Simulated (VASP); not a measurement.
LuH2, 3 atoms in the cell. The structure is cubic, space group Fm-3m (No. 225). The conventional cell has a = 4.993 Å, b = 4.993 Å, c = 4.993 Å, α = 90.00°, β = 90.00°, γ = 90.00°. Lu (site symmetry m-3m) has 8 H at 2.16 Å within 2.9 Å. H (site symmetry -43m) has 4 Lu at 2.16 Å and 6 H at 2.50 Å within 2.9 Å. 

- Program: VASP 6.6.1
- Task: single point
- Functional: PBEsol
- Potentials or basis: VASP PAW PBE potentials, release 64 (Lu, H)
- Cutoff: 600 eV
- k mesh: 11 × 11 × 11
- Occupations: fermi-dirac, width 0.1 eV
- Spin: no spin polarisation
- Dipole correction: no
- Further INCAR settings: ALGO = Normal; EDIFF = 1e-06; NBANDS = 20

Potentials or basis: VASP PAW PBE potentials, release 64 (Lu, H).

The run is started by

```sh
$ cat potpaw_PBE.64/Lu/POTCAR potpaw_PBE.64/H/POTCAR > POTCAR
$ mpirun -np 1 vasp_std > vasp.out
```

Hardware: 1 thread of Intel Xeon 8259CL, on a shared host.

Problem. Estimate the wall time of this run.

Solution. Run time: 79 s on 1 thread of Intel Xeon 8259CL (shared host), peak memory 0.2 GiB. Counts: scf iterations 12, k points 56.
